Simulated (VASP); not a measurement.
# NbP (I4_1md) in VASP: further runs

NbP is run at these levels: PBE; tasks: single point.

Program: VASP 6.6.1. These are calculated values, not measurements. Logs are shortened: lines on timing, memory, paths and dates and some standing lists are left out, and cuts for length are marked.

**1. The cell of the first run**

The structure is tetragonal, space group I4_1md (No. 109). The conventional cell has a = 3.414 Å, b = 3.414 Å, c = 11.230 Å, α = 90.00°, β = 90.00°, γ = 90.00°. Within 3.5 Å of Nb (site symmetry 2mm) lie 6 P at 2.55 to 2.58 Å and 8 Nb at 3.29 to 3.41 Å. Within 3.5 Å of P (site symmetry 2mm) lie 6 Nb at 2.55 to 2.58 Å and 8 P at 3.29 to 3.41 Å.

**2. Single point, PBE (biaxial strain in the a-b plane: +2.0 %, then relaxed in part)**

File INCAR:

```
ALGO = Normal ; EDIFF = 1E-7
ENCUT = 520 ; GGA = PE
ISIF = 2 ; ISMEAR = 0
LASPH = T ; LCHARG = F
LREAL = F ; LWAVE = F
NBANDS = 46 ; NELM = 60
PREC = Accurate ; SIGMA = 0.1
```

File KPOINTS:

```
k-points
0
Gamma
  10 10 4
```

File POSCAR:

```
NbP
1.0
    3.4139877823      0.0000000000      0.0000000000
    0.0000000000      3.4139877823      0.0000000000
    0.0000000000      0.0000000000     11.2298133228
Nb P
4 4
Direct
    0.5000000000      0.5000000000      0.0007964994
    0.0000000000      0.5000000000      0.7507964994
    0.0000000000      0.0000000000      0.5007964994
    0.5000000000      0.0000000000      0.2507964994
    0.0000000000      0.0000000000      0.0818320756
    0.5000000000      0.0000000000      0.8318320756
    0.5000000000      0.5000000000      0.5818320756
    0.0000000000      0.5000000000      0.3318320756
```

Potentials or basis: VASP PAW PBE potentials, release 64 (Nb_sv, P).

Run with:

```console
cat potpaw_PBE.64/Nb_sv/POTCAR potpaw_PBE.64/P/POTCAR > POTCAR
mpirun -np 1 vasp_std > vasp.out
```

OUTCAR:

```text
EDIFF = 1E-7
   ENCUT = 520
   GGA = PE
   ISIF = 2
   ISMEAR = 0
   LASPH = T
   LREAL = F
   NELM = 60
   PREC = Accurate

 ion  position               nearest neighbor table
   1  0.500  0.500  0.001-   6 2.55   6 2.55   5 2.58   5 2.58   5 2.58   5 2.58
   2  0.000  0.500  0.751-   7 2.55   7 2.55   6 2.58   6 2.58   6 2.58   6 2.58
   3  0.000  0.000  0.501-   8 2.55   8 2.55   7 2.58   7 2.58   7 2.58   7 2.58
   4  0.500  0.000  0.251-   5 2.55   5 2.55   8 2.58   8 2.58   8 2.58   8 2.58
   5  0.000  0.000  0.082-   4 2.55   4 2.55   1 2.58   1 2.58   1 2.58   1 2.58
   6  0.500  0.000  0.832-   1 2.55   1 2.55   2 2.58   2 2.58   2 2.58   2 2.58
   7  0.500  0.500  0.582-   2 2.55   2 2.55   3 2.58   3 2.58   3 2.58   3 2.58
   8  0.000  0.500  0.332-   3 2.55   3 2.55   4 2.58   4 2.58   4 2.58   4 2.58

  LATTYP: Found a simple tetragonal cell.
 ALAT       =     3.4139877823
 C/A-ratio  =     3.2893536939

  Lattice vectors:

 A1 = (   3.4139877823,   0.0000000000,   0.0000000000)
 A2 = (   0.0000000000,   3.4139877823,   0.0000000000)
 A3 = (   0.0000000000,   0.0000000000,  11.2298133228)

Analysis of symmetry for initial positions (statically):
=====================================================================
 Subroutine PRICEL returns following result:

  LATTYP: Found a body centered tetragonal cell.
 ALAT       =     3.4139877823
 C/A-ratio  =     3.2893536939

  Lattice vectors:

 A1 = (  -1.7069938912,   1.7069938911,   5.6149066614)
 A2 = (   1.7069938911,  -1.7069938911,   5.6149066614)
 A3 = (   1.7069938912,   1.7069938912,  -5.6149066614)

   2 primitive cells build up your supercell.

 Routine SETGRP: Setting up the symmetry group for a
 simple tetragonal supercell.

 Subroutine GETGRP returns: Found  8 space group operations
 (whereof  4 operations were pure point group operations)
 out of a pool of 16 trial point group operations.

The static configuration has the point symmetry C_2v.
 The point group associated with its full space group is C_4v.

Analysis of symmetry for dynamics (positions and initial velocities):
=====================================================================
 Subroutine PRICEL returns following result:

  LATTYP: Found a body centered tetragonal cell.
 ALAT       =     3.4139877823
 C/A-ratio  =     3.2893536939

  Lattice vectors:

 A1 = (  -1.7069938912,   1.7069938911,   5.6149066614)
 A2 = (   1.7069938911,  -1.7069938911,   5.6149066614)
 A3 = (   1.7069938912,   1.7069938912,  -5.6149066614)

[... 120 lines left out ...]
   ISIF   =      2    stress and relaxation
   ISYM   =      2    0-nonsym 1-usesym 2-fastsym
   POTIM  = 0.5000    time-step for ionic-motion
   TEBEG  =    0.0;   TEEND  =   0.0 temperature during run
   PSTRESS=    0.0 pullay stress
   NELECT =      72.0000    total number of electrons
   NUPDOWN=      -1.0000    fix difference up-down
   EMIN   =  10.00;   EMAX   =-10.00  energy-range for DOS
   EFERMI =   0.00;   METHOD = LEGACY
   ISMEAR =     0;   SIGMA  =   0.10  broadening in eV -4-tet -1-fermi 0-gaus
   EFERMI_NEDOS =   21; number of points for ismear=-14 and -15
   IALGO  =     38    algorithm
   IMIX   =      4    mixing-type and parameters
     AMIX     =   0.40;   BMIX     =  1.00
     AMIX_MAG =   1.60;   BMIX_MAG =  1.00
  volume/ion in A,a.u.               =      16.36       110.41
  Fermi-wavevector in a.u.,A,eV,Ry     =   1.341385  2.534850 24.481157  1.799314
  Thomas-Fermi vector in A             =   2.469623
   LORBIT       =      0    0 simple, 1 ext, 2 COOP (PROOUT), +10 PAW based schemes
   GGA     = PE    functional components
   LHFCALC =     F    Hartree Fock is set to
   AEXX    =    0.0000 exact exchange contribution
   IVDW    =     0    specifies the selected vdW correction
   LEPSILON=     F    determine dielectric tensor
   LRPA    =     F    only Hartree local field effects (RPA)
 non-spin polarized calculation
 Gauss-broadening in eV      SIGMA  =   0.10
  energy-cutoff  :      520.00
  volume of cell :      130.89
 maximum number of plane-waves:      3544
 NGX is ok and might be reduce to    28

 number of electron      71.9999999 magnetization

 Free energy of the ion-electron system (eV)
  ---------------------------------------------------
  ext. energy  EPLUGINS =         0.00000000
  ---------------------------------------------------
  free energy    TOTEN  =       -70.50876474 eV

  energy without entropy =      -70.50035804  energy(sigma->0) =      -70.50456139

 E-fermi :  10.3703     XC(G=0): -11.9167

 val. band max:       10.3343502880   @ k =   0.2000   0.0000   0.0000
 cond. band min:      10.3736525605   @ k =   0.5000   0.0000   0.5000
 fundamental gap:      0.0393022726
 Fermi energy:        10.3703025505

 k-point     1 :       0.0000    0.0000    0.0000
  band No.  band energies     occupation
      1     -44.6273      2.00000
      2     -44.6065      2.00000
      3     -44.6065      2.00000
      4     -44.5856      2.00000
      5     -20.8616      2.00000
      6     -20.7202      2.00000
[... 1165 lines left out ...]
     45      13.4914      0.00000
     46      13.6504      0.00000

 [... further k-points ...]

------------------------ aborting loop because EDIFF is reached ----------------------------------------

  FORCE on cell =-STRESS in cart. coord.  units (eV):
  Direction    XX          YY          ZZ          XY          YZ          ZX
  --------------------------------------------------------------------------------------
  -------------------------------------------------------------------------------------
  Total       -5.9583300     -5.9583300     -0.2810484      0.0000000      0.0000000      0.0000000
  in kB      -72.9354511    -72.9354511     -3.4402909      0.0000000      0.0000000      0.0000000
  external PRESSURE =     -49.7703977 kB  Pullay stress =       0.0000000 kB

 VOLUME and BASIS-vectors are now :
 -----------------------------------------------------------------------------
  energy-cutoff  :      520.00
  volume of cell :      130.89
      direct lattice vectors                 reciprocal lattice vectors
     3.413987782  0.000000000  0.000000000     0.292912589  0.000000000  0.000000000
     0.000000000  3.413987782  0.000000000     0.000000000  0.292912589  0.000000000
     0.000000000  0.000000000 11.229813323     0.000000000  0.000000000  0.089048675

 POSITION                                       TOTAL-FORCE (eV/Angst)
 -----------------------------------------------------------------------------------
      1.70699      1.70699      0.00894        -0.000000      0.000000     -0.003978
      0.00000      1.70699      8.43130        -0.000000     -0.000000     -0.003978
      0.00000      0.00000      5.62385        -0.000000     -0.000000     -0.003978
      1.70699      0.00000      2.81640         0.000000     -0.000000     -0.003978
      0.00000      0.00000      0.91896        -0.000000     -0.000000      0.003978
      1.70699      0.00000      9.34132         0.000000     -0.000000      0.003978
      1.70699      1.70699      6.53387        -0.000000      0.000000      0.003978
      0.00000      1.70699      3.72641        -0.000000     -0.000000      0.003978
 -----------------------------------------------------------------------------------
    total drift:                                0.000000     -0.000000     -0.000447

  FREE ENERGIE OF THE ION-ELECTRON SYSTEM (eV)
  ---------------------------------------------------
  free  energy   TOTEN  =       -70.5087647367 eV

  energy  without entropy=      -70.5003580412  energy(sigma->0) =      -70.50456139
```

OSZICAR:

```text
N       E                     dE             d eps       ncg     rms          rms(c)
DAV:   1     0.775870833706E+03    0.77587E+03   -0.37731E+04  5796   0.156E+03
DAV:   2    -0.541950540223E+01   -0.78129E+03   -0.76433E+03  7110   0.599E+02
DAV:   3    -0.705876683501E+02   -0.65168E+02   -0.64080E+02  9624   0.130E+02
DAV:   4    -0.750756409530E+02   -0.44880E+01   -0.44634E+01  9728   0.301E+01
DAV:   5    -0.753124188442E+02   -0.23678E+00   -0.23632E+00  9602   0.750E+00    0.176E+01
DAV:   6    -0.704785575901E+02    0.48339E+01   -0.23914E+01  8672   0.227E+01    0.670E+00
DAV:   7    -0.705073590979E+02   -0.28802E-01   -0.16405E+00  9136   0.503E+00    0.388E+00
DAV:   8    -0.705069779252E+02    0.38117E-03   -0.18204E-01  8680   0.202E+00    0.776E-01
DAV:   9    -0.705080718994E+02   -0.10940E-02   -0.26596E-02  9832   0.865E-01    0.478E-01
DAV:  10    -0.705088919288E+02   -0.82003E-03   -0.74436E-03  8016   0.561E-01    0.128E-01
DAV:  11    -0.705087680260E+02    0.12390E-03   -0.68945E-04  8568   0.190E-01    0.349E-02
DAV:  12    -0.705087683793E+02   -0.35326E-06   -0.45867E-05 10032   0.315E-02    0.126E-02
DAV:  13    -0.705087657746E+02    0.26047E-05   -0.67614E-06  9040   0.172E-02    0.501E-03
DAV:  14    -0.705087645196E+02    0.12550E-05   -0.94678E-07  8416   0.490E-03    0.192E-03
DAV:  15    -0.705087646980E+02   -0.17839E-06   -0.11468E-07  5352   0.196E-03    0.593E-04
DAV:  16    -0.705087647367E+02   -0.38760E-07   -0.26939E-08  4864   0.146E-03
   1 F= -.70508765E+02 E0= -.70504561E+02  d E =-.840670E-02
```

stdout:

```text
POSCAR found type information on POSCAR NbP
 POSCAR found :  2 types and       8 ions
 scaLAPACK will be used
 LDA part: xc-table for (Slater+PW92), standard interpolation
 POSCAR, INCAR and KPOINTS ok, starting setup
 FFT: planning ... GRIDC
 FFT: planning ... GRID_SOFT
 FFT: planning ... GRID
 WAVECAR not read
 entering main loop
```

It took 4.8 min on 1 thread of Intel Xeon 6975P-C (Granite Rapids), shared host; peak memory 0.42 GiB.

What came out:

```
Free energy            : -70.5088 eV
Pressure               : -5.0 GPa
Largest force          : 0.004 eV/Å
Band gap on the k mesh : 0.03 eV
```

Forces on the atoms (eV/Å):
```
Nb   0.000  0.000 -0.004
Nb   0.000  0.000 -0.004
Nb   0.000  0.000 -0.004
Nb   0.000  0.000 -0.004
P    0.000  0.000  0.004
P    0.000  0.000  0.004
P    0.000  0.000  0.004
P    0.000  0.000  0.004
```

Caveat: the cell differs from its parent crystal (biaxial strain in the a-b plane: +2.0 %, then relaxed in part); the stress differs along the axes, from -7 to -0 GPa; the smearing spreads over this small gap.

**3. Single point, PBE**

File INCAR:

```
SYSTEM = NbP
ALGO     = Fast           ! electronic algorithm
EDIFF    = 1E-6           ! SCF threshold, eV
ENCUT    = 520            ! plane-wave cutoff, eV
GGA      = PE             ! functional
ISIF     = 2              ! what is computed and relaxed
ISMEAR   = 0              ! smearing method
LASPH    = .TRUE.         ! aspherical terms in the spheres
LCHARG   = .FALSE.        ! write CHGCAR
LREAL    = .FALSE.        ! projectors in reciprocal space
LWAVE    = .FALSE.        ! write WAVECAR
NBANDS   = 26             ! bands
NELM     = 60             ! most SCF steps
PREC     = Accurate       ! precision mode
SIGMA    = 0.15           ! smearing width, eV
```

File KPOINTS:

```
k-points
0
G
  14 14 14
  0 0 0
```

File POSCAR:

```
NbP
1.0
   -1.6735234225      1.6735234225      5.7139822311
    1.6735234225     -1.6735234225      5.7139822311
    1.6735234225      1.6735234225     -5.7139822311
Nb P
2 2
Direct
    0.7500346828      0.7500346828      0.0000000000
    0.5000346828      0.0000346828      0.5000000000
    0.3325938922      0.3325938922      0.0000000000
    0.0825938922      0.5825938922      0.5000000000
```

Potentials or basis: VASP PAW PBE potentials, release 64 (Nb_sv, P).

Run with:

```console
cat potpaw_PBE.64/Nb_sv/POTCAR potpaw_PBE.64/P/POTCAR > POTCAR
mpirun -np 1 vasp_std > vasp.out
```

It took 49 min on 1 thread of Oxide Virtual Turin-like, shared host; peak memory 0.54 GiB.

Results (log left out):

```yaml
Free_energy: -35.3217 eV
Pressure: -0.4 GPa
Largest_force: 0.003 eV/Å
Band_gap_on_the_k_mesh: zero (bands 18 and 19 overlap by 0.14 eV)
```

Forces on the atoms (eV/Å):
```
Nb   0.000  0.000 -0.003
Nb   0.000  0.000 -0.003
P    0.000  0.000  0.003
P    0.000  0.000  0.003
```

Levels at points of the mesh, in eV from the Fermi level:
| k point | band 14 | band 15 | band 16 | band 17 | band 18 | band 19 | band 20 | band 21 | band 22 | band 23 |
| --- | --- | --- | --- | --- | --- | --- | --- | --- | --- | --- |
| (0.00, 0.00, 0.00) | -2.25 | -2.14 | -1.70 | -1.36 | -1.36 | 0.82 | 1.60 | 2.68 | 3.14 | 3.14 |
| (0.50, 0.00, 0.00) | -3.24 | -2.33 | -1.86 | -1.51 | -0.11 | 0.07 | 1.31 | 2.47 | 2.64 | 3.27 |
| (0.50, 0.50, 0.00) | -4.64 | -2.84 | -2.84 | -0.44 | -0.44 | 2.97 | 2.97 | 3.08 | 3.08 | 4.06 |
| (0.50, 0.50, 0.50) | -2.72 | -2.68 | -2.68 | -0.54 | -0.54 | 1.18 | 1.18 | 2.32 | 2.32 | 3.61 |

**4. Single point, PBE**

This run uses another cell than the first one, of 16.00 Å³/atom.

File INCAR:

```
SYSTEM = NbP
PREC     = Accurate       ! precision mode
ENCUT    = 520            ! plane-wave cutoff, eV
EDIFF    = 1E-7           ! SCF threshold, eV
ISMEAR   = 0              ! smearing method
SIGMA    = 0.15           ! smearing width, eV
LREAL    = .False.        ! projectors in reciprocal space
LASPH    = .True.         ! aspherical terms in the spheres
NELM     = 100            ! most SCF steps
ALGO     = Fast           ! electronic algorithm
ISIF     = 2              ! what is computed and relaxed
LWAVE    = .False.        ! write WAVECAR
LCHARG   = .False.        ! write CHGCAR
GGA      = PE             ! functional
NBANDS   = 46             ! bands
```

File KPOINTS:

```
Automatic mesh
0
Gamma
  8 8 8
  0 0 0
```

File POSCAR:

```
NbP
1.0
   -3.3470468449      3.3470468449      0.0000000000
    3.3470468449      3.3470468449      0.0000000000
    1.6735234225     -1.6735234225     -5.7139822311
Nb P
4 4
Direct
    0.7499653172      0.5000000000      0.4999306344
    0.2499653172      0.0000000000      0.4999306344
    0.2499653172      0.2500000000      0.9999306344
    0.7499653172      0.7500000000      0.9999306344
    0.6674061078      0.0000000000      0.3348122156
    0.1674061078      0.5000000000      0.3348122156
    0.6674061078      0.2500000000      0.8348122156
    0.1674061078      0.7500000000      0.8348122156
```

Run with:

```console
cat potpaw_PBE.64/Nb_sv/POTCAR potpaw_PBE.64/P/POTCAR > POTCAR
mpirun -np 1 vasp_std > vasp.out
```

Run time: 38 min. Hardware: 1 thread of Oxide Virtual Turin-like, shared host; peak memory 0.52 GiB.

The run converged. Its results:

```yaml
Free_energy: -70.6454 eV
Pressure: -0.4 GPa
Band_gap_on_the_k_mesh: zero (bands 36 and 37 overlap by 0.02 eV)
```

Levels at points of the mesh, in eV from the Fermi level:
```tsv
k point	band 33	band 34	band 35	band 36	band 37	band 38	band 39	band 40
(0.00, 0.00, 0.00)	-1.36	-1.36	-0.43	-0.43	0.82	1.60	2.69	3.01
(0.50, 0.00, 0.00)	-0.93	-0.93	-0.72	-0.72	0.86	0.86	1.29	1.29
(0.00, 0.50, 0.00)	-0.69	-0.69	-0.59	-0.59	0.16	0.16	1.17	1.17
(0.50, 0.50, 0.00)	-1.50	-1.50	-0.11	-0.11	0.07	0.07	1.32	1.32
(0.00, 0.00, 0.50)	-0.54	-0.54	-0.43	-0.43	1.18	1.18	2.33	2.33
(0.00, 0.50, 0.50)	-0.98	-0.98	-0.98	-0.98	1.72	1.72	1.72	1.72
```

**5. Summary**

| cell | k mesh | smearing | gap on the mesh (eV) | pressure (GPa) |
| --- | --- | --- | --- | --- |
| a = 3.414, b = 3.414, c = 11.230 Å, 8 atoms, atomic positions A | 10 × 10 × 4 | gaussian 0.1 eV | 0.03 | -5.0 |
| a = 6.185 Å, angles 148.6, 148.6, 45.0°, 4 atoms, atomic positions B | 14 × 14 × 14 | gaussian 0.15 eV | none | -0.4 |
| a = 4.733, b = 4.733, c = 6.185 Å, angles 90.0, 112.5, 90.0°, 8 atoms, atomic positions C | 8 × 8 × 8 | gaussian 0.15 eV | none | -0.4 |

Alike in all rows: task single point; level PBE; potentials or basis VASP PAW PBE potentials, release 64 (Nb_sv, P); no spin polarisation; cutoff (eV) 520.

Caveats: the stress differs along the axes, from -7 to -0 GPa (at least some runs); the smearing spreads over this small gap (at least some runs).

Absolute energies hang on the potentials; compare differences alone.

The gap in the log of VASP goes by the Fermi energy; the results here count the filled bands.